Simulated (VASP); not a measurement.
Input of a VASP 6.6.1 run:

Contents of INCAR:

```
SYSTEM = WS2
  PREC = Accurate
  ENCUT = 400
  EDIFF = 1E-6
  ISMEAR = 0
  SIGMA = 0.04
  LREAL = .FALSE.
  LASPH = .TRUE.
  NELM = 120
  ALGO = Normal
  ISIF = 2
  LWAVE = .FALSE.
  LCHARG = .FALSE.
  LDIPOL = .TRUE.
  IDIPOL = 3
  DIPOL = 0.5 0.5 0.626
  GGA = PS
  IVDW = 13
  NBANDS = 49
  GGA_COMPAT = .FALSE.
  NELMDL = -8
```

File KPOINTS:

```
regular mesh
0
G
  9 9 1
  0 0 0
```

File POSCAR:

```
WS2
1.0
    0.0000000285      5.4225970873      0.0000000000
   -4.6961068464     -2.7112985190      0.0000000000
    0.0000000000      0.0000000000     24.4619827856
S W
6 3
Direct
    0.9944128703      0.1666888789      0.5610210217
    0.6722760086      0.5055871297      0.5610210217
    0.3333111211      0.8277239914      0.5610210217
    0.9989288276      0.1667732352      0.6905389539
    0.6678444076      0.5010711724      0.6905389539
    0.3332267648      0.8321555924      0.6905389539
    0.3334358251      0.4990007637      0.6264726574
    1.0009992363      0.8344350614      0.6264726574
    0.6655649386      0.1665641749      0.6264726574
```

Potentials or basis: VASP PAW PBE potentials, release 64 (S, W_sv).

The run is started by

```bash
$ cat potpaw_PBE.64/S/POTCAR potpaw_PBE.64/W_sv/POTCAR > POTCAR
$ mpirun -np 1 vasp_std > vasp.out
```

**Question.** Estimate the largest force.

**Answer.** 0.640 eV/Å.

**Question.** What does it give for the dispersion energy per atom?

**Answer.** -0.175 eV.

**Question.** What does it give for the band gap on the k mesh?

**Answer.** 1.91 eV.

Forces on the atoms (eV/Å):
```
S   -0.002  0.365  0.526
S    0.317 -0.181  0.526
S   -0.315 -0.184  0.526
S    0.003  0.024  0.026
S    0.019 -0.015  0.026
S   -0.023 -0.009  0.026
W    0.060  0.021 -0.552
W   -0.048  0.042 -0.552
W   -0.012 -0.063 -0.552
```

Caveat: the PAW data sets were made with another functional, which shifts forces and pressure a little; spin-orbit coupling is left out, which moves the levels of the heavy elements.

Cost: the PBEsol+D4 single point behind this (9 atoms in its input) took 9.3 min (wall time) on one MPI rank of Intel Xeon Platinum 8375C (Ice Lake). The host was shared with other jobs, which can slow a run.
